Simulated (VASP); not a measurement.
LuGa2Ni, 16 atoms in the cell. The cell holds a disordered packing, 16 atoms: a = 6.556 Å, b = 6.556 Å, c = 6.556 Å, α = 90.00°, β = 90.00°, γ = 90.00°. 

```yaml
Program: VASP 6.6.1
Task: single point
Functional: PBEsol
Potentials_or_basis: VASP PAW PBE potentials, release 64 (Ga_d, Lu, Ni)
Cutoff: 520 eV
k_mesh: 1 × 1 × 1
Occupations: gaussian, width 0.05 eV
Spin: no spin polarisation
Dipole_correction: no
Further_INCAR_settings: LREAL = Auto; ALGO = Normal; EDIFF = 1e-07; NBANDS = 136
```

Potentials or basis: VASP PAW PBE potentials, release 64 (Ga_d, Lu, Ni).

Run with:

```sh
$ cat potpaw_PBE.64/Ga_d/POTCAR potpaw_PBE.64/Lu/POTCAR potpaw_PBE.64/Ni/POTCAR > POTCAR
$ mpirun -np 1 vasp_gam > vasp.out
```

Hardware: 1 thread of Oxide Virtual Turin-like Processor (shared host).

Task: How long does it take, and how much memory?

Result: Run time: 110 s on 1 thread of Oxide Virtual Turin-like Processor, with other jobs on the host, peak memory 0.32 GiB. Counts: scf iterations 24, k points 1.
